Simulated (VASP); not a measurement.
Wanted: the native input for a VASP 6.6.1 run.

```
Task                   : single point
Functional             : PBEsol
Potentials or basis    : VASP PAW PBE potentials, release 64 (Ba_sv, Al, Ge_d)
Cutoff                 : 520 eV
k mesh                 : 6 × 6 × 4
Occupations            : gaussian, width 0.1 eV
Spin                   : no spin polarisation
Dipole correction      : no
Further INCAR settings : ALGO = Fast; EDIFF = 1e-06; NBANDS = 20
```

The structure of BaAlGe lies in POSCAR:

```
BaAlGe
1.0
    4.3565624380     -0.0087235765      0.0086088914
   -2.1858360579      3.7681217009     -0.0434794471
    0.0103398215     -0.0543305631      5.1905193609
Ba Al Ge
1 1 1
Direct
    0.0194266372      0.0276933527     -0.0149817307
    0.6898229246      0.3379382973      0.5152002809
    0.3574131938      0.6960104617      0.5441350097
```

One way to write it, as run:

INCAR

```
SYSTEM = BaAlGe
PREC = Accurate
ENCUT = 520
EDIFF = 1E-6
ISMEAR = 0
SIGMA = 0.1
LREAL = .False.
LASPH = .True.
NELM = 80
ALGO = Fast
ISIF = 2
LWAVE = .False.
LCHARG = .False.
GGA = PS
NBANDS = 20
```

KPOINTS

```
regular mesh
0
Gamma
  6 6 4
  0 0 0
```

Potentials or basis: VASP PAW PBE potentials, release 64 (Ba_sv, Al, Ge_d).

Launch:

```sh
$ cat potpaw_PBE.64/Ba_sv/POTCAR potpaw_PBE.64/Al/POTCAR potpaw_PBE.64/Ge_d/POTCAR > POTCAR
$ mpirun -np 1 vasp_std > vasp.out
```

Results of the run:

```
Pressure      : -0.4 GPa
Largest force : 0.968 eV/Å
```

Caveat: the PAW data sets were made with another functional, which shifts forces and pressure a little.

Run time: 120 s on 1 thread of Intel(R) Xeon(R) 6975P-C (Granite Rapids) (shared host), peak memory 0.3 GiB.
